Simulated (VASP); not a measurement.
Crystal: SiO2.

```
Si O
1.0
     4.97270    0.00000    0.00000
     0.00000    4.97270    0.00000
     0.00000    0.00000    6.92570
Si O
4 8
Direct
  0.30549 0.30549 0.00000
  0.19451 0.80549 0.25000
  0.69451 0.69451 0.50000
  0.80549 0.19451 0.75000
  0.23645 0.11665 0.18516
  0.38335 0.73645 0.43516
  0.76355 0.88335 0.68516
  0.61665 0.26355 0.93516
  0.73645 0.38335 0.56484
  0.88335 0.76355 0.31484
  0.26355 0.61665 0.06484
  0.11665 0.23645 0.81484
```

Base run:

```yaml
Program: VASP 6.6.1
Functional: PBEsol
Potentials_or_basis: VASP PAW PBE potentials, release 64 (Si, O)
Cutoff: 520 eV
k_mesh: 6 × 6 × 5
Occupations: fermi-dirac, width 0.02 eV
Spin: no spin polarisation
```

Its results: band gap on the k mesh 5.56 eV; pressure -0.6 GPa; largest force 0.097 eV/Å.

Task: The run is repeated on the same cell with these changes: functional from PBEsol to LDA; potentials or basis from VASP PAW PBE potentials, release 64 (Si, O) to VASP PAW LDA potentials, release 64 (Si, O). What comes out?

Result: Band gap on the k mesh 5.39 eV; pressure -4.5 GPa; largest force 0.342 eV/Å.

Caveats: the PAW data sets were made with another functional, which shifts forces and pressure a little (at least some runs); the cell stands under tension (at least some runs).

A k mesh can miss the band edges.

Of two timed runs behind this (inputs of 12 atoms), the shorter took 4.7 min of wall time and the longer 5.7 min, on one MPI rank of Intel Xeon 6975P-C (Granite Rapids). Launch command: `mpirun -np 1 vasp_std > vasp.out`. The hosts were shared with other jobs, which can slow a run.
